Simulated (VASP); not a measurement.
# GeBi3 (Fm-3m) in VASP: further runs

Runs on GeBi3. Level: r2SCAN. Tasks: single point.

Program: VASP 6.6.1. These are calculated values, not measurements. Logs are shortened: lines on timing, memory, paths and dates and some standing lists are left out, and cuts for length are marked.

## (1) The cell of the first run

It takes space group Fm-3m (No. 225, cubic). The conventional cell has a = 7.734 Å, b = 7.734 Å, c = 7.734 Å, α = 90.00°, β = 90.00°, γ = 90.00°. Within 4.4 Å of Ge (site symmetry m-3m) lie 14 Bi at 3.35 to 3.87 Å. Bi (site symmetry -43m) has 4 Ge at 3.35 Å and 10 Bi at 3.35 to 3.87 Å within 4.4 Å. Within 4.4 Å of Bi (site symmetry m-3m) lie 8 Bi at 3.35 Å and 6 Ge at 3.87 Å.

## (2) Single point, r2SCAN

POSCAR reads:

```
GeBi3
1.0
    0.0000000000      3.8668210000      3.8668210000
    3.8668210000      0.0000000000      3.8668210000
    3.8668210000      3.8668210000      0.0000000000
Ge Bi
1 3
Direct
    0.0000000000      0.0000000000      0.0000000000
    0.2500000000      0.2500000000      0.2500000000
    0.7500000000      0.7500000000      0.7500000000
    0.5000000000      0.5000000000      0.5000000000
```

INCAR.step1 reads:

```
SYSTEM = GeBi3
ALGO     = Normal         ! electronic algorithm
EDIFF    = 1E-5           ! SCF threshold, eV
ENCUT    = 550            ! plane-wave cutoff, eV
GGA      = PE             ! functional
GGA_COMPAT= .False.      
ISMEAR   = 1              ! smearing method
LASPH    = .True.         ! aspherical terms in the spheres
LCHARG   = .False.        ! write CHGCAR
LREAL    = .False.        ! projectors in reciprocal space
LWAVE    = .True.         ! write WAVECAR
NBANDS   = 38             ! bands
NELM     = 120            ! most SCF steps
PREC     = Accurate       ! precision mode
SIGMA    = 0.1            ! smearing width, eV
```

INCAR.step2 reads:

```
SYSTEM = GeBi3
ALGO     = Normal         ! electronic algorithm
EDIFF    = 1E-6           ! SCF threshold, eV
ENCUT    = 550            ! plane-wave cutoff, eV
GGA_COMPAT= .False.      
ISIF     = 2              ! what is computed and relaxed
ISMEAR   = 1              ! smearing method
ISTART   = 1            
LASPH    = .True.         ! aspherical terms in the spheres
LCHARG   = .False.        ! write CHGCAR
LMIXTAU  = .True.       
LREAL    = .False.        ! projectors in reciprocal space
LWAVE    = .False.        ! write WAVECAR
METAGGA  = R2SCAN         ! meta-GGA
NBANDS   = 38             ! bands
NELM     = 120            ! most SCF steps
PREC     = Accurate       ! precision mode
SIGMA    = 0.1            ! smearing width, eV
```

KPOINTS reads:

```
k-points
0
Gamma
  3 3 3
  0 0 0
```

Potentials or basis: VASP PAW PBE potentials, release 64 (Ge_d, Bi_d).

Run with:

```console
$ cat potpaw_PBE.64/Ge_d/POTCAR potpaw_PBE.64/Bi_d/POTCAR > POTCAR
$ cp INCAR.step1 INCAR
$ mpirun -np 1 vasp_std > vasp.out
$ cp INCAR.step2 INCAR
$ mpirun -np 1 vasp_std > vasp.out
```

OUTCAR:

```text
SYSTEM = GeBi3
   EDIFF = 1E-6
   ENCUT = 550
   ISIF = 2
   ISMEAR = 1
   ISTART = 1
   LASPH = .True.
   LREAL = .False.
   METAGGA = R2SCAN
   NELM = 120
   PREC = Accurate

 ion  position               nearest neighbor table
   1  0.000  0.000  0.000-   3 3.35   3 3.35   3 3.35   2 3.35   3 3.35   2 3.35   2 3.35   2 3.35

   2  0.250  0.250  0.250-   1 3.35   1 3.35   1 3.35   1 3.35   4 3.35   4 3.35   4 3.35   4 3.35
                             3 3.87   3 3.87   3 3.87   3 3.87   3 3.87   3 3.87
   3  0.750  0.750  0.750-   4 3.35   4 3.35   4 3.35   1 3.35   4 3.35   1 3.35   1 3.35   1 3.35
                             2 3.87   2 3.87   2 3.87   2 3.87   2 3.87   2 3.87
   4  0.500  0.500  0.500-   2 3.35   2 3.35   2 3.35   2 3.35   3 3.35   3 3.35   3 3.35   3 3.35

  LATTYP: Found a face centered cubic cell.
 ALAT       =     7.7336420000

  Lattice vectors:

 A1 = (   0.0000000000,   3.8668210000,   3.8668210000)
 A2 = (   3.8668210000,   0.0000000000,   3.8668210000)
 A3 = (   3.8668210000,   3.8668210000,   0.0000000000)

Analysis of symmetry for initial positions (statically):
=====================================================================
 Subroutine PRICEL returns:
 Original cell was already a primitive cell.

 Routine SETGRP: Setting up the symmetry group for a
 face centered cubic supercell.

 Subroutine GETGRP returns: Found 48 space group operations
 (whereof 48 operations were pure point group operations)
 out of a pool of 48 trial point group operations.

The static configuration has the point symmetry O_h .

Analysis of symmetry for dynamics (positions and initial velocities):
=====================================================================
 Subroutine PRICEL returns:
 Original cell was already a primitive cell.

 Routine SETGRP: Setting up the symmetry group for a
 face centered cubic supercell.

 Subroutine GETGRP returns: Found 48 space group operations
 (whereof 48 operations were pure point group operations)
 out of a pool of 48 trial point group operations.

The dynamic configuration has the point symmetry O_h .

 Subroutine INISYM returns: Found 48 space group operations
 (whereof 48 operations are pure point group operations),
 and found     1 'primitive' translations

----------------------------------------------------------------------------------------

                                     Primitive cell

  volume of cell :     115.6358

  direct lattice vectors                    reciprocal lattice vectors
     0.000000000  3.866821000  3.866821000    -0.129305184  0.129305184  0.129305184
     3.866821000  0.000000000  3.866821000     0.129305184 -0.129305184  0.129305184
     3.866821000  3.866821000  0.000000000     0.129305184  0.129305184 -0.129305184

  length of vectors
     5.468510701  5.468510701  5.468510701     0.223963148  0.223963148  0.223963148

  position of ions in fractional coordinates (direct lattice)
     0.000000000  0.000000000  0.000000000
     0.250000000  0.250000000  0.250000000
     0.750000000  0.750000000  0.750000000
     0.500000000  0.500000000  0.500000000

  ion indices of the primitive-cell ions
   primitive index   ion index
                 1           1
                 2           2
                 3           3
                 4           4

----------------------------------------------------------------------------------------

 KPOINTS: k-points

Automatic generation of k-mesh.
 Grid dimensions read from file:
 generate k-points for:    3    3    3

 Generating k-lattice:

  Cartesian coordinates                     Fractional coordinates (reciprocal lattice)
    -0.043101728  0.043101728  0.043101728     0.333333333  0.000000000  0.000000000
     0.043101728 -0.043101728  0.043101728     0.000000000  0.333333333  0.000000000
     0.043101728  0.043101728 -0.043101728     0.000000000  0.000000000  0.333333333

  Length of vectors
     0.074654383  0.074654383  0.074654383

  Shift w.r.t. Gamma in fractional coordinates (k-lattice)
     0.000000000  0.000000000  0.000000000

 Subroutine IBZKPT returns following result:
 ===========================================

 Found      4 irreducible k-points:

 Following reciprocal coordinates:
            Coordinates               Weight
  0.000000  0.000000  0.000000      1.000000
  0.333333  0.000000  0.000000      8.000000
  0.333333  0.333333  0.000000      6.000000
 -0.333333  0.333333  0.000000     12.000000
   k-points           NKPTS =      4   k-points in BZ     NKDIM =      4   number of bands    NBANDS=     38
   number of dos      NEDOS =    301   number of ions     NIONS =      4
   total plane-waves  NPLWV =  74088
   dimension x,y,z NGX =    42 NGY =   42 NGZ =   42
   dimension x,y,z NGXF=    84 NGYF=   84 NGZF=   84
   ions per type =               1   3
   NGX,Y,Z   is equivalent  to a cutoff of  12.77, 12.77, 12.77 a.u.
   NGXF,Y,Z  is equivalent  to a cutoff of  25.54, 25.54, 25.54 a.u.
 SYSTEM =  GeBi3
   PREC   = accura    normal or accurate (medium, high low for compatibility)
   ISTART =      1    job   : 0-new  1-cont  2-samecut
   ICHARG =      0    charge: 1-file 2-atom 10-const
   ISPIN  =      1    spin polarized calculation?
   LNONCOLLINEAR =      F non collinear calculations
   LSORBIT =      F    spin-orbit coupling
   LASPH  =      T    aspherical Exc in radial PAW
   ENCUT  =  550.0 eV  40.42 Ry    6.36 a.u.  10.46 10.46 10.46*2*pi/ulx,y,z
   NELM   =    120;   NELMIN=  2; NELMDL=  0     # of ELM steps
   EDIFF  = 0.1E-05   stopping-criterion for ELM
   LREAL  =      F    real-space projection
   EDIFFG = 0.1E-04   stopping-criterion for IOM
   NSW    =      0    number of steps for IOM
   IBRION =     -1    ionic relax: 0-MD 1-quasi-New 2-CG
   NFREE  =      0    steps in history (QN), initial steepest desc. (CG)
   ISIF   =      2    stress and relaxation
   ISYM   =      2    0-nonsym 1-usesym 2-fastsym
   POTIM  = 0.5000    time-step for ionic-motion
   TEBEG  =    0.0;   TEEND  =   0.0 temperature during run
   PSTRESS=    0.0 pullay stress
   NELECT =      59.0000    total number of electrons
   NUPDOWN=      -1.0000    fix difference up-down
   EMIN   =  10.00;   EMAX   =-10.00  energy-range for DOS
   EFERMI =   0.00;   METHOD = LEGACY
   ISMEAR =     1;   SIGMA  =   0.10  broadening in eV -4-tet -1-fermi 0-gaus
   EFERMI_NEDOS =   21; number of points for ismear=-14 and -15
   IALGO  =     38    algorithm
   IMIX   =      4    mixing-type and parameters
     AMIX     =   0.40;   BMIX     =  1.00
     AMIX_MAG =   1.60;   BMIX_MAG =  1.00
  volume/ion in A,a.u.               =      28.91       195.09
  Fermi-wavevector in a.u.,A,eV,Ry     =   1.308162  2.472067 23.283474  1.711287
  Thomas-Fermi vector in A             =   2.438847
   LORBIT       =      0    0 simple, 1 ext, 2 COOP (PROOUT), +10 PAW based schemes
   METAGGA = R2SCAN    functional components
   LHFCALC =     F    Hartree Fock is set to
   AEXX    =    0.0000 exact exchange contribution
   IVDW    =     0    specifies the selected vdW correction
   LEPSILON=     F    determine dielectric tensor
   LRPA    =     F    only Hartree local field effects (RPA)
 non-spin polarized calculation
 Methfessel and Paxton  Order N= 1 SIGMA  =   0.10
  energy-cutoff  :      550.00
  volume of cell :      115.64
 maximum number of plane-waves:      3399
 NGX is ok and might be reduce to    42

 number of electron      58.9999997 magnetization

 Free energy of the ion-electron system (eV)
  ---------------------------------------------------
  ext. energy  EPLUGINS =         0.00000000
  ---------------------------------------------------
  free energy    TOTEN  =      -187.61384919 eV

  energy without entropy =     -187.60611574  energy(sigma->0) =     -187.61127137

 E-fermi :   7.3611     XC(G=0): -11.1336

 val. band max:        7.3240170782   @ k =  -0.3333   0.3333   0.0000
 cond. band min:       7.7612238221   @ k =   0.3333   0.3333   0.0000
 fundamental gap:      0.4372067439
 Fermi energy:         7.3610526337

 k-point     1 :       0.0000    0.0000    0.0000
  band No.  band energies     occupation
      1     -18.2396      2.00000
      2     -18.2396      2.00000
      3     -18.2396      2.00000
      4     -18.2369      2.00000
      5     -18.2369      2.00000
      6     -16.4760      2.00000
[... 30 lines left out ...]
     37      13.1882      0.00000
     38      13.1882      0.00000

 k-point     2 :       0.3333    0.0000    0.0000
  band No.  band energies     occupation
      1     -18.2397      2.00000
      2     -18.2397      2.00000
      3     -18.2396      2.00000
      4     -18.2367      2.00000
      5     -18.2367      2.00000
      6     -16.4917      2.00000
[... 30 lines left out ...]
     37      14.1002      0.00000
     38      14.1002      0.00000

 k-point     3 :       0.3333    0.3333    0.0000
  band No.  band energies     occupation
      1     -18.2397      2.00000
      2     -18.2397      2.00000
      3     -18.2396      2.00000
      4     -18.2367      2.00000
      5     -18.2366      2.00000
      6     -16.4994      2.00000
[... 30 lines left out ...]
     37      12.5094      0.00000
     38      15.4411      0.00000

 k-point     4 :      -0.3333    0.3333    0.0000
  band No.  band energies     occupation
      1     -18.2398      2.00000
      2     -18.2397      2.00000
      3     -18.2397      2.00000
      4     -18.2367      2.00000
      5     -18.2365      2.00000
      6     -16.4993      2.00000
[... 30 lines left out ...]
     37      14.9421      0.00000
     38      15.8390      0.00000

------------------------ aborting loop because EDIFF is reached ----------------------------------------

  FORCE on cell =-STRESS in cart. coord.  units (eV):
  Direction    XX          YY          ZZ          XY          YZ          ZX
  --------------------------------------------------------------------------------------
  -------------------------------------------------------------------------------------
  Total       -0.8891548     -0.8891548     -0.8891548      0.0000000      0.0000000     -0.0000000
  in kB      -12.3195759    -12.3195759    -12.3195759      0.0000000      0.0000000     -0.0000000
  external PRESSURE =     -12.3195759 kB  Pullay stress =       0.0000000 kB

 VOLUME and BASIS-vectors are now :
 -----------------------------------------------------------------------------
  energy-cutoff  :      550.00
  volume of cell :      115.64
      direct lattice vectors                 reciprocal lattice vectors
     0.000000000  3.866821000  3.866821000    -0.129305184  0.129305184  0.129305184
     3.866821000  0.000000000  3.866821000     0.129305184 -0.129305184  0.129305184
     3.866821000  3.866821000  0.000000000     0.129305184  0.129305184 -0.129305184

 POSITION                                       TOTAL-FORCE (eV/Angst)
 -----------------------------------------------------------------------------------
      0.00000      0.00000      0.00000        -0.000000      0.000000     -0.000000
      1.93341      1.93341      1.93341        -0.000000     -0.000000     -0.000000
      5.80023      5.80023      5.80023         0.000000      0.000000      0.000000
      3.86682      3.86682      3.86682        -0.000000      0.000000     -0.000000
 -----------------------------------------------------------------------------------
    total drift:                               -0.000000     -0.000000      0.000000

  FREE ENERGIE OF THE ION-ELECTRON SYSTEM (eV)
  ---------------------------------------------------
  free  energy   TOTEN  =      -187.6138491853 eV

  energy  without entropy=     -187.6061157433  energy(sigma->0) =     -187.61127137
```

Run time: 2.6 min. Hardware: 1 thread of Intel Xeon 8481C, shared host; peak memory 0.28 GiB.

Results:

- Free energy: -187.6138 eV
- Pressure: -1.2 GPa
- Band gap on the k mesh: zero (an odd number of electrons rules out a gap without spin polarisation)

Levels at points of the mesh, in eV from the Fermi level:
| k point | band 27 | band 28 | band 29 | band 30 | band 31 | band 32 |
| --- | --- | --- | --- | --- | --- | --- |
| (0.00, 0.00, 0.00) | -2.44 | -2.27 | -2.27 | -2.27 | -1.52 | -1.52 |

Caveat: the k points lie up to 0.47 Å⁻¹ apart, too coarse for converged energies and pressures of a metal; the PAW data sets were made with another functional, which shifts forces and pressure a little; spin-orbit coupling is left out, which moves the levels of the heavy elements.

## (3) Single point, r2SCAN

POSCAR is that of step 2.

INCAR.step1 reads:

```
SYSTEM = GeBi3
PREC = Accurate
ENCUT = 550
ISMEAR = 1
SIGMA = 0.1
LREAL = .False.
LASPH = .True.
NELM = 120
NBANDS = 38
GGA = PE
ALGO = Normal
EDIFF = 1E-5
LWAVE = .True.
LCHARG = .False.
GGA_COMPAT = .False.
```

INCAR.step2 reads:

```
SYSTEM = GeBi3
PREC = Accurate
ENCUT = 550
EDIFF = 1E-6
ISMEAR = 1
SIGMA = 0.1
LREAL = .False.
LASPH = .True.
NELM = 120
ALGO = Normal
ISIF = 2
LWAVE = .False.
LCHARG = .True.
METAGGA = R2SCAN
LMIXTAU = .True.
LELF = .True.
LVHAR = .True.
NBANDS = 38
ISTART = 1
GGA_COMPAT = .False.
```

KPOINTS reads:

```
regular mesh
0
Gamma
  5 5 5
  0 0 0
```

Potentials or basis: VASP PAW PBE potentials, release 64 (Ge_d, Bi_d).

Run with:

```console
$ cat potpaw_PBE.64/Ge_d/POTCAR potpaw_PBE.64/Bi_d/POTCAR > POTCAR
$ cp INCAR.step1 INCAR
$ mpirun -np 1 vasp_std > vasp.out
$ cp INCAR.step2 INCAR
$ mpirun -np 1 vasp_std > vasp.out
```

Run time: 3.9 min. Hardware: 1 thread of Intel Xeon 8481C, shared host; peak memory 0.3 GiB.

Results (log left out):

```
Free energy            : -187.9202 eV
Pressure               : -0.9 GPa
Band gap on the k mesh : zero (an odd number of electrons rules out a gap without spin polarisation)
```

Levels at points of the mesh, in eV from the Fermi level:
```
           k point  band 26  band 27  band 28  band 29  band 30  band 31  band 32  band 33  band 34  band 35
(0.00, 0.00, 0.00)    -2.78    -2.78    -2.60    -2.60    -2.60    -1.83    -1.83    -1.83     3.85     3.85
```

Caveat: the PAW data sets were made with another functional, which shifts forces and pressure a little; spin-orbit coupling is left out, which moves the levels of the heavy elements.

The gap in the log of VASP goes by the Fermi energy; the results here count the filled bands.